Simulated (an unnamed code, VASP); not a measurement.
# One calculation of Zn4HO4, two programs

Contents of INCAR:

```
  ALGO = Normal
  EDIFF = 1E-6
  ENCUT = 1000
  GGA = PS
  GGA_COMPAT = F
  ISIF = 2
  ISMEAR = 0
  LASPH = T
  LCHARG = T
  LELF = T
  LREAL = F
  LVHAR = T
  LWAVE = F
  NBANDS = 46
  NELM = 120
  PREC = Accurate
  SIGMA = 0.05
```

The input KPOINTS:

```
k-points
0
Gamma
  4 4 8
```

POSCAR

```
Zn4HO4
1.0
    5.5148137916      0.0000000000      0.0000000000
    0.0000000000      5.5148137916      0.0000000000
    0.0000000000      0.0000000000      3.2430062931
Zn O H
4 4 1
Direct
    0.1820657240      0.1820657240      0.5000000000
    0.8179342760      0.8179342760      0.5000000000
    0.6820657240      0.3179342760      0.0000000000
    0.3179342760      0.6820657240      0.0000000000
    0.8180023132      0.1819976868      0.5000000000
    0.1819976868      0.8180023132      0.5000000000
    0.6819976868      0.6819976868      0.0000000000
    0.3180023132      0.3180023132      0.0000000000
    1.0000405349     -0.1180023132      0.3000000000
```

Input for the unnamed code:

```yaml
crystal:
  lattice:
    - [5.5148137916, 0.0, 0.0]
    - [0.0, 5.5148137916, 0.0]
    - [0.0, 0.0, 3.2430062931]
  atoms:
    - { symbol: Zn, position: [0.182065724, 0.182065724, 0.5] }
    - { symbol: Zn, position: [0.817934276, 0.817934276, 0.5] }
    - { symbol: Zn, position: [0.682065724, 0.317934276, 0.0] }
    - { symbol: Zn, position: [0.317934276, 0.682065724, 0.0] }
    - { symbol: O, position: [0.8180023132, 0.1819976868, 0.5] }
    - { symbol: O, position: [0.1819976868, 0.8180023132, 0.5] }
    - { symbol: O, position: [0.6819976868, 0.6819976868, 0.0] }
    - { symbol: O, position: [0.3180023132, 0.3180023132, 0.0] }
    - { symbol: H, position: [1.0000405349, -0.1180023132, 0.3] }
basis:
  ecutwfc: 420
kpoints:
  mp_grid: { grid: [4, 4, 8] }
hamiltonian:
  xc: pbesol
  pseudopotentials: { kind: paw, paw: { folder: soft_1 } }
scf:
  occupations: { method: gaussian, width: 0.05 }
output:
  forces: true
  stress: true
  eigenvalues: true
```

Alike in both runs: task single point; functional PBEsol; k mesh 4 × 4 × 8; occupations gaussian, width 0.05 eV; no spin polarisation.

|  | VASP | unnamed code |
| --- | --- | --- |
| version | VASP 6.6.1 | unnamed code |
| potentials or method | VASP PAW PBE potentials, release 64 (Zn, O_h, H_h) | scalar-relativistic, plane waves, PAW |
| plane-wave cutoff (eV) | 1000 | 420 |
| valence electrons in the cell | 73 | 73 |

```tsv
	VASP	unnamed code	unnamed code less VASP
gap on the k mesh at the Fermi level (eV)	none	none	-
rms of the force components (eV/Å)	2.421	2.379	-0.0419
```

VASP's potentials were made for PBE, not for PBEsol, and the unnamed code warns of the same on its side. Atom by atom the forces differ by 0.046 eV/Å (rms over components). A gap of «none» marks a metal or a gap that the smearing closes. The functional is the same, so the differences come from potentials, cutoffs and numerics.

Time and hardware:

|  | unnamed code | VASP |
| --- | --- | --- |
| wall time | 22 s | not given |
| run on | 4 threads | 1 core |
| processor | Arm Neoverse N1 | AMD EPYC 9R45 (Zen 5) |
| launch command | `dft run input.yaml --threads 4 --pin off --max-ram 8192MiB --backend cpu --events-out ev --progress --plain --runs-dir out` | `mpirun -np 1 vasp_std > vasp.out` |

Each time is that of a single run on a host shared with other jobs, which can slow it. A run may also have computed things that aren't shown. The unnamed code was a development build.
